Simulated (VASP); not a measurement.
Set up this calculation in VASP 6.6.1, as the native input.

```
Task                   : single point
Functional             : PBE
Potentials or basis    : VASP PAW PBE potentials, release 64 (O, H, Li_sv, Cl)
Cutoff                 : 650 eV
k mesh                 : 1 × 1 × 1
Occupations            : fermi-dirac, width 0.02 eV
Spin                   : no spin polarisation
Dipole correction      : no
Further INCAR settings : ALGO = Normal; EDIFF = 1e-06; NBANDS = 45
```

The structure of LiH12ClO6 lies in POSCAR:

```
LiH12ClO6
1.0
    6.4698840000      0.1831630000      0.3187850000
    0.1831630000      7.1624180000     -0.0024220000
    0.3187850000     -0.0024220000      6.7937830000
O H Li Cl
6 12 1 1
Direct
    0.4944128052      0.9104927498      0.4904180524
    0.3289305328      0.6677173785      0.2555217162
    0.5798484185      0.1697657837      1.0488360012
    0.9214976092      0.4919080734      0.5101181162
    0.3255801456      0.4159427502      0.6978022917
    0.0092177437      0.0656040646      0.4013552412
    0.5741523901      1.0346446006      0.4626692874
    0.5784577825      0.8456984446      0.6184249066
    0.3573911391      0.7444353948      0.3791513636
    0.3057319518      0.5542679053      0.3291508835
    0.5171751765      0.2848430456      1.1116078040
    0.5503186664      0.0681832550      1.1374858166
    0.8089729958      0.4763283987      0.4281657526
    0.9286922095      0.3864148931      0.6057130101
    0.4115502595      0.5288519062      0.6767930076
    0.4548415405      0.3269935704      0.6914844525
    0.0997519157      0.0351900791      0.5024425737
   -0.0156425266      0.2041405990      0.4439177747
    0.2348145659      0.7209300490      0.9957472488
    0.5710860801      0.7001416225      0.8293968275
```

These files were run (other wordings do the same):

INCAR

```
PREC     = Accurate       # precision mode
ENCUT    = 650            # plane-wave cutoff, eV
EDIFF    = 1E-6           # SCF threshold, eV
ISMEAR   = -1             # smearing method
SIGMA    = 0.02           # smearing width, eV
LREAL    = False          # projectors in reciprocal space
LASPH    = True           # aspherical terms in the spheres
NELM     = 120            # most SCF steps
ALGO     = Normal         # electronic algorithm
ISIF     = 2              # what is computed and relaxed
LWAVE    = False          # write WAVECAR
LCHARG   = False          # write CHGCAR
GGA      = PE             # functional
NBANDS   = 45             # bands
GGA_COMPAT= False
```

KPOINTS

```
Automatic mesh
0
Gamma
  1 1 1
```

Potentials or basis: VASP PAW PBE potentials, release 64 (O, H, Li_sv, Cl).

The run is started by

```console
$ cat potpaw_PBE.64/O/POTCAR potpaw_PBE.64/H/POTCAR potpaw_PBE.64/Li_sv/POTCAR potpaw_PBE.64/Cl/POTCAR > POTCAR
$ mpirun -np 1 vasp_gam > vasp.out
```

It gave:

```json
{"Pressure": "-1.8 GPa", "Largest force": "3.769 eV/Å"}
```

Caveat: the k points lie up to 0.98 Å⁻¹ apart, too coarse for converged energies, forces and pressures; the atoms stand as in a frame of molecular dynamics.

Run time: 40 s on 1 thread of Intel(R) Xeon(R) Processor (Emerald Rapids), on a shared host, peak memory 0.44 GiB.
